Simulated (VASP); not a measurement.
Write the native input for VASP 6.6.1 that does the following.

| Item | Value |
| --- | --- |
| Task | single point |
| Functional | PBE |
| Potentials or basis | VASP PAW PBE potentials, release 64 (Nb_sv, S, Fe) |
| Cutoff | 520 eV |
| k mesh | 12 × 12 × 4 |
| Occupations | fermi-dirac, width 0.0156 eV |
| Spin | no spin polarisation |
| Dipole correction | no |
| Further INCAR settings | ALGO = Normal; EDIFF = 1e-06; NBANDS = 31 |

The structure of Nb2FeS2 lies in POSCAR:

```
Nb2FeS2
1.0
    3.2905020000      0.0000000000      0.0000000000
   -1.6452510000      2.8496620000      0.0000000000
    0.0000000000      0.0000000000      8.6032190000
Nb S Fe
2 2 1
Direct
    0.3333000000      0.6667000000      0.1410000000
    0.6667000000      0.3333000000      0.8590000000
    0.3333000000      0.6667000000      0.6670000000
    0.6667000000      0.3333000000      0.3330000000
    0.0000000000      0.0000000000      0.0000000000
```

One way to write it, as run:

INCAR

```
SYSTEM = Nb2FeS2
PREC = Accurate
ENCUT = 520
EDIFF = 1E-6
ISMEAR = -1
SIGMA = 0.0156
LREAL = .False.
LASPH = .True.
NELM = 80
ALGO = Normal
ISIF = 2
LWAVE = .False.
LCHARG = .False.
GGA = PE
NBANDS = 31
```

KPOINTS

```
regular mesh
0
Gamma
  12 12 4
  0 0 0
```

Potentials or basis: VASP PAW PBE potentials, release 64 (Nb_sv, S, Fe).

Launch:

```console
$ cat potpaw_PBE.64/Nb_sv/POTCAR potpaw_PBE.64/S/POTCAR potpaw_PBE.64/Fe/POTCAR > POTCAR
$ mpirun -np 1 vasp_std > vasp.out
```

Results of the run:

```
Pressure               : 29.3 GPa
Largest force          : 5.256 eV/Å
Band gap on the k mesh : zero (bands 23 and 24 overlap by 0.61 eV)
```

Caveat: the cell stands under pressure; the run has no spin polarisation; forces of over 1 eV/Å act on the atoms, so gaps and moduli don't describe the material at rest.

Run time: 3.5 min on 1 thread of Intel(R) Xeon(R) Platinum 8488C (Sapphire Rapids), with other jobs on the host, peak memory 0.46 GiB.
